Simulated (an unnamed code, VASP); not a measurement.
**One calculation of BaCu3, two programs**

INCAR

```
SYSTEM = BaCu3
PREC = Accurate
ENCUT = 820
EDIFF = 1E-6
ISMEAR = 0
SIGMA = 0.05
LREAL = .False.
LASPH = .True.
NELM = 120
ALGO = Normal
ISIF = 2
LWAVE = .False.
LCHARG = .False.
GGA = PS
NBANDS = 42
GGA_COMPAT = .False.
```

File KPOINTS:

```
regular mesh
0
Gamma
  8 8 8
  0 0 0
```

Contents of POSCAR:

```
BaCu3
1.0
    4.2800782095      0.0000000000      0.0000000000
    0.0000000000      4.2800782095      0.0000000000
    0.0000000000      0.0000000000      4.2800782095
Ba Cu
1 3
Direct
    0.0000000000      0.0000000000      0.0000000000
    0.0000000000      0.5000000000      0.5000000000
    0.5000000000      0.5000000000      0.0000000000
    0.5000000000      0.0000000000      0.5000000000
```

Input for the unnamed code:

```yaml
crystal:
  lattice:
    - [4.2800782095, 0.0, 0.0]
    - [0.0, 4.2800782095, 0.0]
    - [0.0, 0.0, 4.2800782095]
  atoms:
    - { symbol: Ba, position: [0.0, 0.0, 0.0] }
    - { symbol: Cu, position: [0.0, 0.5, 0.5] }
    - { symbol: Cu, position: [0.5, 0.5, 0.0] }
    - { symbol: Cu, position: [0.5, 0.0, 0.5] }
basis:
  ecutwfc: 420
  ecutrho_ratio: 4
kpoints:
  mp_grid: { grid: [8, 8, 8] }
hamiltonian:
  xc: pbesol
scf:
  occupations: { method: gaussian, width: 0.05 }
output:
  forces: true
  stress: true
  eigenvalues: true
```

Alike in both runs: task single point; functional PBEsol; k mesh 8 × 8 × 8; occupations gaussian, width 0.05 eV; no spin polarisation.

```csv
,VASP,unnamed code
version,VASP 6.6.1,unnamed code
potentials or method,"VASP PAW PBE potentials, release 64 (Ba_sv, Cu_sv_GW)","scalar-relativistic, plane waves, PAW"
plane-wave cutoff (eV),820,420
valence electrons in the cell,67,67
```

The unnamed code gave:

- gap on the k mesh at the Fermi level (eV): none
- pressure (GPa): 1.0

Q: What did VASP give for the same quantities?

A: gap on the k mesh at the Fermi level (eV): none; pressure (GPa): 1.6.

VASP's potentials were made for PBE, not for PBEsol. A gap of «none» marks a metal or a gap that the smearing closes. With one functional, cell and mesh, what is left measures potentials, basis and numerics.

Neither program's run includes spin-orbit coupling.
